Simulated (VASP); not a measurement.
Input of a VASP 6.6.1 run:

File INCAR:

```
SYSTEM = C
  PREC = Accurate
  ENCUT = 520
  EDIFF = 1E-6
  ISMEAR = 0
  SIGMA = 0.15
  LREAL = .False.
  LASPH = .True.
  NELM = 60
  ALGO = Normal
  ISIF = 2
  LWAVE = .False.
  LCHARG = .False.
  GGA = PS
  NBANDS = 16
```

The input KPOINTS:

```
regular mesh
0
Gamma
  18 18 6
  0 0 0
```

Contents of POSCAR:

```
C
1.0
    2.2866217055      0.0000000000      0.0000000000
   -1.1433108528      2.1293252536      0.0000000000
    0.0000000000      0.0000000000      7.2458067263
C
4
Direct
    0.0000000000      0.0000000000      0.0025000000
    0.0000000000      0.0000000000      0.5025000000
    0.3333333333      0.6666666667      0.0025000000
    0.6666666667      0.3333333333      0.5025000000
```

Potentials or basis: VASP PAW PBE potentials, release 64 (C).

Launch:

```sh
$ cat potpaw_PBE.64/C/POTCAR > POTCAR
$ mpirun -np 1 vasp_std > vasp.out
```

Question: Predict the largest force.

Answer: 1.487 eV/Å.

Question: What does it give for the pressure?

Answer: 35.1 GPa.

Stress tensor (GPa, compression positive):
```
89.39  0.00  0.00
 0.00 15.98  0.00
 0.00  0.00 -0.10
```

Caveat: the stress differs along the axes, from -0 to 89 GPa; this functional lacks dispersion, which binds layers or chains, so the pressure and a relaxed spacing across them are unreliable; the PAW data sets were made with another functional, which shifts forces and pressure a little.

The PBEsol single point behind this (4 atoms in its input) needed 1.7 min (wall time) on one MPI rank of AMD EPYC 9R45 (Zen 5). The host was shared with other jobs, which can slow a run.
